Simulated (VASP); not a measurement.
# Y2Ge3 (P-6m2) in VASP: further runs

The runs below take Y2Ge3 through single point, with r2SCAN, r2SCAN+U.

Everything below comes from runs of VASP 6.6.1. Logs are shortened: lines on timing, memory, paths and dates and some standing lists are left out, and cuts for length are marked.

## Step 1: The cell of the first run

Symmetry: P-6m2, No. 187, hexagonal system. Conventional cell: a = 4.392 Å, b = 4.392 Å, c = 7.107 Å, α = 90.00°, β = 90.00°, γ = 120.00°. Within 4.0 Å of Y (site symmetry 3m) lie 9 Ge at 3.02 to 3.18 Å and 2 Y at 3.27 to 3.84 Å. Ge (site symmetry -6m2) has 3 Ge at 2.54 Å and 6 Y at 3.18 Å within 3.3 Å. Ge (site symmetry -6m2) has 6 Y at 3.02 Å and 2 Ge at 3.55 Å within 4.0 Å. Within 3.3 Å of Ge (site symmetry -6m2) lie 3 Ge at 2.54 Å and 6 Y at 3.18 Å.

## Step 2: Single point, r2SCAN

Contents of POSCAR:

```
Y2Ge3
1.0
    4.3924264328      0.0000000000      0.0000000000
   -2.1962132164      3.8039528751      0.0000000000
    0.0000000000      0.0000000000      7.1072950000
Y Ge
2 3
Direct
    0.0000000000      0.0000000000      0.2700710000
    0.0000000000      0.0000000000      0.7299290000
    0.6666666667      0.3333333333      0.0000000000
    0.6666666667      0.3333333333      0.5000000000
    0.3333333333      0.6666666667      0.0000000000
```

Contents of INCAR.step1:

```
PREC = Accurate ; ENCUT = 520
ISMEAR = -1 ; SIGMA = 0.05
LREAL = F ; LASPH = T
NELM = 80 ; NBANDS = 40
GGA = PE ; ALGO = Normal
EDIFF = 1E-4 ; LWAVE = T
LCHARG = F
```

Contents of INCAR.step2:

```
PREC = Accurate ; ENCUT = 520
EDIFF = 1E-6 ; ISMEAR = -1
SIGMA = 0.05 ; LREAL = F
LASPH = T ; NELM = 80
ALGO = Normal ; ISIF = 2
LWAVE = F ; LCHARG = T
METAGGA = R2SCAN ; LMIXTAU = T
LELF = T ; LVHAR = T
NBANDS = 40 ; ISTART = 1
```

Contents of KPOINTS:

```
Automatic mesh
0
Gamma
  7 7 4
```

Potentials or basis: VASP PAW PBE potentials, release 64 (Y_sv, Ge_d).

Command:

```bash
$ cat potpaw_PBE.64/Y_sv/POTCAR potpaw_PBE.64/Ge_d/POTCAR > POTCAR
$ cp INCAR.step1 INCAR
$ mpirun -np 1 vasp_std > vasp.out
$ cp INCAR.step2 INCAR
$ mpirun -np 1 vasp_std > vasp.out
```

OUTCAR:

```text
PREC = Accurate
   ENCUT = 520
   EDIFF = 1E-6
   ISMEAR = -1
   LREAL = F
   LASPH = T
   NELM = 80
   ISIF = 2
   METAGGA = R2SCAN
   ISTART = 1

 ion  position               nearest neighbor table
   1  0.000  0.000  0.270-   4 3.02   4 3.02   4 3.02   5 3.18   3 3.18   3 3.18   5 3.18   5 3.18
                             3 3.18   2 3.27   2 3.84
   2  0.000  0.000  0.730-   4 3.02   4 3.02   4 3.02   5 3.18   3 3.18   3 3.18   5 3.18   5 3.18
                             3 3.18   1 3.27   1 3.84
   3  0.667  0.333  0.000-   5 2.54   5 2.54   5 2.54   1 3.18   2 3.18   1 3.18   2 3.18   1 3.18
                             2 3.18
   4  0.667  0.333  0.500-   1 3.02   2 3.02   1 3.02   2 3.02   1 3.02   2 3.02
   5  0.333  0.667  0.000-   3 2.54   3 2.54   3 2.54   1 3.18   2 3.18   2 3.18   1 3.18   2 3.18
                             1 3.18

  LATTYP: Found a hexagonal cell.
 ALAT       =     4.3924264328
 C/A-ratio  =     1.6180794622

  Lattice vectors:

 A1 = (   4.3924264328,   0.0000000000,   0.0000000000)
 A2 = (  -2.1962132164,   3.8039528751,   0.0000000000)
 A3 = (   0.0000000000,   0.0000000000,   7.1072950000)

Analysis of symmetry for initial positions (statically):
=====================================================================
 Subroutine PRICEL returns:
 Original cell was already a primitive cell.

 Routine SETGRP: Setting up the symmetry group for a
 hexagonal supercell.

 Subroutine GETGRP returns: Found 12 space group operations
 (whereof 12 operations were pure point group operations)
 out of a pool of 24 trial point group operations.

The static configuration has the point symmetry D_3h.

Analysis of symmetry for dynamics (positions and initial velocities):
=====================================================================
 Subroutine PRICEL returns:
 Original cell was already a primitive cell.

 Routine SETGRP: Setting up the symmetry group for a
 hexagonal supercell.

 Subroutine GETGRP returns: Found 12 space group operations
 (whereof 12 operations were pure point group operations)
 out of a pool of 24 trial point group operations.

The dynamic configuration has the point symmetry D_3h.

 Subroutine INISYM returns: Found 12 space group operations
 (whereof 12 operations are pure point group operations),
 and found     1 'primitive' translations

----------------------------------------------------------------------------------------

                                     Primitive cell

  volume of cell :     118.7528

  direct lattice vectors                    reciprocal lattice vectors
     4.392426433  0.000000000  0.000000000     0.227664598  0.131442217  0.000000000
    -2.196213216  3.803952875  0.000000000     0.000000000  0.262884434  0.000000000
     0.000000000  0.000000000  7.107295000     0.000000000  0.000000000  0.140700506

  length of vectors
     4.392426433  4.392426433  7.107295000     0.262884434  0.262884434  0.140700506

  position of ions in fractional coordinates (direct lattice)
     0.000000000  0.000000000  0.270071000
     0.000000000  0.000000000  0.729929000
     0.666666667  0.333333333  0.000000000
     0.666666667  0.333333333  0.500000000
     0.333333333  0.666666667  0.000000000

  ion indices of the primitive-cell ions
   primitive index   ion index
                 1           1
                 2           2
                 3           3
                 4           4
                 5           5

----------------------------------------------------------------------------------------

 KPOINTS: Automatic mesh

Automatic generation of k-mesh.
 Grid dimensions read from file:
 generate k-points for:    7    7    4

 Generating k-lattice:

  Cartesian coordinates                     Fractional coordinates (reciprocal lattice)
     0.032523514  0.018777460  0.000000000     0.142857143  0.000000000  0.000000000
     0.000000000  0.037554919  0.000000000     0.000000000  0.142857143  0.000000000
     0.000000000  0.000000000  0.035175126     0.000000000  0.000000000  0.250000000

  Length of vectors
     0.037554919  0.037554919  0.035175126

  Shift w.r.t. Gamma in fractional coordinates (k-lattice)
     0.000000000  0.000000000  0.000000000

 Subroutine IBZKPT returns following result:
 ===========================================

 Found     24 irreducible k-points:

 Following reciprocal coordinates:
            Coordinates               Weight
  0.000000  0.000000  0.000000      1.000000
  0.142857  0.000000  0.000000      6.000000
  0.285714  0.000000  0.000000      6.000000
  0.428571  0.000000  0.000000      6.000000
  0.142857  0.142857  0.000000      6.000000
  0.285714  0.142857  0.000000     12.000000
[... 16 lines left out ...]
  0.428571  0.142857  0.500000      6.000000
  0.285714  0.285714  0.500000      6.000000
   k-points           NKPTS =     24   k-points in BZ     NKDIM =     24   number of bands    NBANDS=     40
   number of dos      NEDOS =    301   number of ions     NIONS =      5
   total plane-waves  NPLWV =  69984
   dimension x,y,z NGX =    36 NGY =   36 NGZ =   54
   dimension x,y,z NGXF=    72 NGYF=   72 NGZF=  108
   ions per type =               2   3
   NGX,Y,Z   is equivalent  to a cutoff of  13.63, 13.63, 12.63 a.u.
   NGXF,Y,Z  is equivalent  to a cutoff of  27.25, 27.25, 25.26 a.u.
 SYSTEM =  unknown system
   PREC   = accura    normal or accurate (medium, high low for compatibility)
   ISTART =      1    job   : 0-new  1-cont  2-samecut
   ICHARG =      0    charge: 1-file 2-atom 10-const
   ISPIN  =      1    spin polarized calculation?
   LNONCOLLINEAR =      F non collinear calculations
   LSORBIT =      F    spin-orbit coupling
   LASPH  =      T    aspherical Exc in radial PAW
   ENCUT  =  520.0 eV  38.22 Ry    6.18 a.u.   8.17  8.17 13.21*2*pi/ulx,y,z
   NELM   =     80;   NELMIN=  2; NELMDL=  0     # of ELM steps
   EDIFF  = 0.1E-05   stopping-criterion for ELM
   LREAL  =      F    real-space projection
   EDIFFG = 0.1E-04   stopping-criterion for IOM
   NSW    =      0    number of steps for IOM
   IBRION =     -1    ionic relax: 0-MD 1-quasi-New 2-CG
   NFREE  =      0    steps in history (QN), initial steepest desc. (CG)
   ISIF   =      2    stress and relaxation
   ISYM   =      2    0-nonsym 1-usesym 2-fastsym
   POTIM  = 0.5000    time-step for ionic-motion
   TEBEG  =    0.0;   TEEND  =   0.0 temperature during run
   PSTRESS=    0.0 pullay stress
   NELECT =      64.0000    total number of electrons
   NUPDOWN=      -1.0000    fix difference up-down
   EMIN   =  10.00;   EMAX   =-10.00  energy-range for DOS
   EFERMI =   0.00;   METHOD = LEGACY
   ISMEAR =    -1;   SIGMA  =   0.05  broadening in eV -4-tet -1-fermi 0-gaus
   EFERMI_NEDOS =   21; number of points for ismear=-14 and -15
   IALGO  =     38    algorithm
   IMIX   =      4    mixing-type and parameters
     AMIX     =   0.40;   BMIX     =  1.00
     AMIX_MAG =   1.60;   BMIX_MAG =  1.00
  volume/ion in A,a.u.               =      23.75       160.28
  Fermi-wavevector in a.u.,A,eV,Ry     =   1.332253  2.517594 24.148968  1.774899
  Thomas-Fermi vector in A             =   2.461202
   LORBIT       =      0    0 simple, 1 ext, 2 COOP (PROOUT), +10 PAW based schemes
   METAGGA = R2SCAN    functional components
   LHFCALC =     F    Hartree Fock is set to
   AEXX    =    0.0000 exact exchange contribution
   IVDW    =     0    specifies the selected vdW correction
   LEPSILON=     F    determine dielectric tensor
   LRPA    =     F    only Hartree local field effects (RPA)
 non-spin polarized calculation
  energy-cutoff  :      520.00
  volume of cell :      118.75
 maximum number of plane-waves:      3214
 NGX is ok and might be reduce to    36

 number of electron      63.9999992 magnetization

 Free energy of the ion-electron system (eV)
  ---------------------------------------------------
  ext. energy  EPLUGINS =         0.00000000
  ---------------------------------------------------
  free energy    TOTEN  =       -85.02310899 eV

  energy without entropy =      -85.01143532  energy(sigma->0) =      -85.01727216

 E-fermi :   4.5818     XC(G=0): -11.0817

 val. band max:        4.5784105529   @ k =   0.1429   0.0000   0.0000
 cond. band min:       4.6034773674   @ k =   0.4286   0.1429   0.5000
 fundamental gap:      0.0250668145
 Fermi energy:         4.5817896285

 k-point     1 :       0.0000    0.0000    0.0000
  band No.  band energies     occupation
      1     -39.6103      2.00000
      2     -39.5712      2.00000
      3     -20.7772      2.00000
      4     -20.7772      2.00000
      5     -20.7534      2.00000
      6     -20.7427      2.00000
[... 32 lines left out ...]
     39       8.3969      0.00000
     40       8.4047      0.00000

 k-point     2 :       0.1429    0.0000    0.0000
  band No.  band energies     occupation
      1     -39.6097      2.00000
      2     -39.5707      2.00000
      3     -20.7862      2.00000
      4     -20.7855      2.00000
      5     -20.7537      2.00000
      6     -20.7440      2.00000
[... 32 lines left out ...]
     39       8.3166      0.00000
     40       8.3899      0.00000

 k-point     3 :       0.2857    0.0000    0.0000
  band No.  band energies     occupation
      1     -39.6082      2.00000
      2     -39.5694      2.00000
      3     -20.8041      2.00000
      4     -20.8039      2.00000
      5     -20.7528      2.00000
      6     -20.7470      2.00000
[... 32 lines left out ...]
     39       8.2723      0.00000
     40       8.6388      0.00000

 k-point     4 :       0.4286    0.0000    0.0000
  band No.  band energies     occupation
      1     -39.6070      2.00000
      2     -39.5684      2.00000
      3     -20.8178      2.00000
      4     -20.8167      2.00000
      5     -20.7515      2.00000
      6     -20.7493      2.00000
[... 32 lines left out ...]
     39       8.8117      0.00000
     40       9.2445      0.00000
[... 772 lines left out ...]
     39       8.4662      0.00000
     40       8.9558      0.00000

 k-point    23 :       0.4286    0.1429    0.5000
  band No.  band energies     occupation
      1     -39.6014      2.00000
      2     -39.5735      2.00000
      3     -20.8392      2.00000
      4     -20.7976      2.00000
      5     -20.7541      2.00000
      6     -20.7501      2.00000
[... 32 lines left out ...]
     39       8.2225      0.00000
     40       8.8736      0.00000

 k-point    24 :       0.2857    0.2857    0.5000
  band No.  band energies     occupation
      1     -39.6013      2.00000
      2     -39.5733      2.00000
      3     -20.8480      2.00000
      4     -20.7860      2.00000
      5     -20.7585      2.00000
      6     -20.7504      2.00000
[... 32 lines left out ...]
     39       8.8977      0.00000
     40       8.9061      0.00000

------------------------ aborting loop because EDIFF is reached ----------------------------------------

  FORCE on cell =-STRESS in cart. coord.  units (eV):
  Direction    XX          YY          ZZ          XY          YZ          ZX
  --------------------------------------------------------------------------------------
  -------------------------------------------------------------------------------------
  Total       -0.6520056     -0.6520056     -0.0318214     -0.0000000      0.0000000     -0.0000000
  in kB       -8.7966634     -8.7966634     -0.4293251     -0.0000000      0.0000000     -0.0000000
  external PRESSURE =      -6.0075506 kB  Pullay stress =       0.0000000 kB

 VOLUME and BASIS-vectors are now :
 -----------------------------------------------------------------------------
  energy-cutoff  :      520.00
  volume of cell :      118.75
      direct lattice vectors                 reciprocal lattice vectors
     4.392426433  0.000000000  0.000000000     0.227664598  0.131442217  0.000000000
    -2.196213216  3.803952875  0.000000000     0.000000000  0.262884434  0.000000000
     0.000000000  0.000000000  7.107295000     0.000000000  0.000000000  0.140700506

 POSITION                                       TOTAL-FORCE (eV/Angst)
 -----------------------------------------------------------------------------------
      0.00000      0.00000      1.91947        -0.000000      0.000000     -0.136397
      0.00000      0.00000      5.18782        -0.000000      0.000000      0.136397
      2.19621      1.26798      0.00000        -0.000000     -0.000000      0.000000
      2.19621      1.26798      3.55365         0.000000     -0.000000      0.000000
     -0.00000      2.53597      0.00000        -0.000000     -0.000000      0.000000
 -----------------------------------------------------------------------------------
    total drift:                               -0.000001      0.000000      0.000000

  FREE ENERGIE OF THE ION-ELECTRON SYSTEM (eV)
  ---------------------------------------------------
  free  energy   TOTEN  =       -85.0231089878 eV

  energy  without entropy=      -85.0114353236  energy(sigma->0) =      -85.01727216
```

Run time: 4.4 min. Hardware: 1 thread of Intel Xeon 6975P-C (Granite Rapids), shared host; peak memory 0.34 GiB.

Results:

```
Free energy            : -85.0231 eV
Pressure               : -0.6 GPa
Largest force          : 0.136 eV/Å
Band gap on the k mesh : zero (bands 32 and 33 overlap by 1.43 eV)
```

Forces on the atoms (eV/Å):
```
Y    0.000  0.000 -0.136
Y    0.000  0.000  0.136
Ge   0.000  0.000  0.000
Ge   0.000  0.000  0.000
Ge   0.000  0.000  0.000
```

Caveat: the PAW data sets were made with another functional, which shifts forces and pressure a little.

## Step 3: Single point, r2SCAN+U

POSCAR is that of step 2.

Contents of INCAR.step1:

```
SYSTEM = Y2Ge3
PREC     = Accurate       ! precision mode
ENCUT    = 520            ! plane-wave cutoff, eV
ISMEAR   = -1             ! smearing method
SIGMA    = 0.05           ! smearing width, eV
LREAL    = .FALSE.        ! projectors in reciprocal space
LASPH    = .TRUE.         ! aspherical terms in the spheres
NELM     = 150            ! most SCF steps
LMAXMIX  = 4              ! l up to which the mixer works
LDAU     = .TRUE.         ! DFT+U
LDAUTYPE = 2            
LDAUL    = 2 -1           ! shell
LDAUU    = 1 0            ! U, eV
LDAUJ    = 0 0          
NBANDS   = 40             ! bands
GGA      = PE             ! functional
ALGO     = Normal         ! electronic algorithm
EDIFF    = 1E-4           ! SCF threshold, eV
LWAVE    = .TRUE.         ! write WAVECAR
LCHARG   = .FALSE.        ! write CHGCAR
```

Contents of INCAR.step2:

```
SYSTEM = Y2Ge3
PREC     = Accurate       ! precision mode
ENCUT    = 520            ! plane-wave cutoff, eV
EDIFF    = 1E-6           ! SCF threshold, eV
ISMEAR   = -1             ! smearing method
SIGMA    = 0.05           ! smearing width, eV
LREAL    = .FALSE.        ! projectors in reciprocal space
LASPH    = .TRUE.         ! aspherical terms in the spheres
NELM     = 150            ! most SCF steps
ALGO     = Normal         ! electronic algorithm
ISIF     = 2              ! what is computed and relaxed
LWAVE    = .FALSE.        ! write WAVECAR
LCHARG   = .FALSE.        ! write CHGCAR
LMAXMIX  = 4              ! l up to which the mixer works
LDAU     = .TRUE.         ! DFT+U
LDAUTYPE = 2            
LDAUL    = 2 -1           ! shell
LDAUU    = 1 0            ! U, eV
LDAUJ    = 0 0          
LDAUPRINT= 1            
METAGGA  = R2SCAN         ! meta-GGA
LMIXTAU  = .TRUE.       
NBANDS   = 40             ! bands
ISTART   = 1
```

Contents of KPOINTS:

```
regular mesh
0
G
  7 7 4
  0 0 0
```

Potentials or basis: VASP PAW PBE potentials, release 64 (Y_sv, Ge_d).

Command:

```bash
$ cat potpaw_PBE.64/Y_sv/POTCAR potpaw_PBE.64/Ge_d/POTCAR > POTCAR
$ cp INCAR.step1 INCAR
$ mpirun -np 1 vasp_std > vasp.out
$ cp INCAR.step2 INCAR
$ mpirun -np 1 vasp_std > vasp.out
```

Wall time 4.8 min (1 thread of Intel Xeon 6975P-C (Granite Rapids), shared host); peak memory 0.34 GiB.

It converged, with:

```yaml
Free_energy: -84.1954 eV
Pressure: 0.6 GPa
Largest_force: 0.164 eV/Å
Band_gap_on_the_k_mesh: zero (bands 32 and 33 overlap by 1.50 eV)
```

Forces in eV/Å, atoms in the order of the input:
```
Y    0.000  0.000 -0.164
Y    0.000  0.000  0.164
Ge   0.000  0.000  0.000
Ge   0.000  0.000  0.000
Ge   0.000  0.000  0.000
```

Stress tensor (GPa, compression positive):
```
0.27 0.00 0.00
0.00 0.27 0.00
0.00 0.00 1.36
```

Levels at points of the mesh, in eV from the Fermi level:
```
           k point  band 28  band 29  band 30  band 31  band 32  band 33  band 34  band 35  band 36  band 37
(0.00, 0.00, 0.00)    -2.87    -2.87    -0.56    -0.56     0.11     0.71     0.71     0.98     1.87     1.87
(0.00, 0.00, 0.50)    -2.77    -2.77    -1.76    -0.54    -0.54     0.14     0.14     1.86     2.04     2.04
```

Eigenvalues of the final occupation matrices:
| site | spin | trace | eigenvalues |
| --- | --- | --- | --- |
| site 1 d | 1 | 0.45 | 0.06 0.06 0.08 0.13 0.13 |
| site 1 d | 2 | 0.45 | 0.06 0.06 0.08 0.13 0.13 |
| site 2 d | 1 | 0.45 | 0.06 0.06 0.08 0.13 0.13 |
| site 2 d | 2 | 0.45 | 0.06 0.06 0.08 0.13 0.13 |

Caveat: the PAW data sets were made with another functional, which shifts forces and pressure a little; U without spin polarisation on a metal has little footing; the U is typed as a test and isn't derived for this compound.

(Part 1 of 2 ends here.)

The gap in the log of VASP goes by the Fermi energy; the results here count the filled bands.